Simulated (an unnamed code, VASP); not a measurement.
## One calculation of Sr2TlO3, two programs

```xyz
12
Lattice="3.6662 0.0000 0.0000 -1.8331 3.1751 0.0000 0.0000 0.0000 17.8656" Properties=species:S:1:pos:R:3 pbc="T T T"
Sr    0.0000    2.1167   16.3567
Sr    1.8331    1.0584    7.4239
Sr    1.8331    1.0584    1.5089
Sr    0.0000    2.1167   10.4417
Tl    0.0000    0.0000    4.4664
Tl    0.0000    0.0000   13.3992
O     0.0000    0.0000    8.9328
O     0.0000    0.0000    0.0000
O     0.0000    2.1167    6.0206
O     1.8331    1.0584   14.9534
O     1.8331    1.0584   11.8450
O     0.0000    2.1167    2.9122
```

Alike in both runs: functional PBE; k mesh 6 × 6 × 1; occupations gaussian, width 0.1 eV; no spin polarisation.

The unnamed code relaxed the structure, and its values are those at the end. VASP's run is a single point on that final structure, the one shown.

|  | VASP | unnamed code |
| --- | --- | --- |
| version | VASP 6.6.1 | unnamed code |
| potentials or method | VASP PAW PBE potentials, release 64 (Sr_sv, Tl_d, O) | scalar-relativistic, plane waves, PAW |
| plane-wave cutoff (eV) | 600 | 420 |
| valence electrons in the cell | 102 | 102 |

VASP gave:

| Quantity | Value |
| --- | --- |
| gap on the k mesh at the Fermi level (eV) | none |
| pressure (GPa) | 0.2 |
| rms of the force components (eV/Å) | 0.021 |

Q: What did the unnamed code give for the same quantities?

A: gap on the k mesh at the Fermi level (eV): none; pressure (GPa): -0.1; rms of the force components (eV/Å): 0.013.

A gap of «none» marks a metal or a gap that the smearing closes.

Spin-orbit coupling is off throughout.

Run times:

|  | unnamed code | VASP |
| --- | --- | --- |
| wall time | 61 s | not given |
| run on | 1 thread | 1 core |
| processor | Arm Neoverse V1 | Intel Xeon Platinum 8259CL (Skylake/Cascade Lake) |
| launch command | `dft run input.yaml --threads 1 --pin off --max-ram 2560MiB --backend cpu --events-out ev --progress --plain --runs-dir out` | `mpirun -np 1 vasp_std > vasp.out` |

Each run was timed once on a host shared with other jobs, which can slow it. The unnamed code's time covers its whole relaxation, of 8 steps. The unnamed code was a development build.
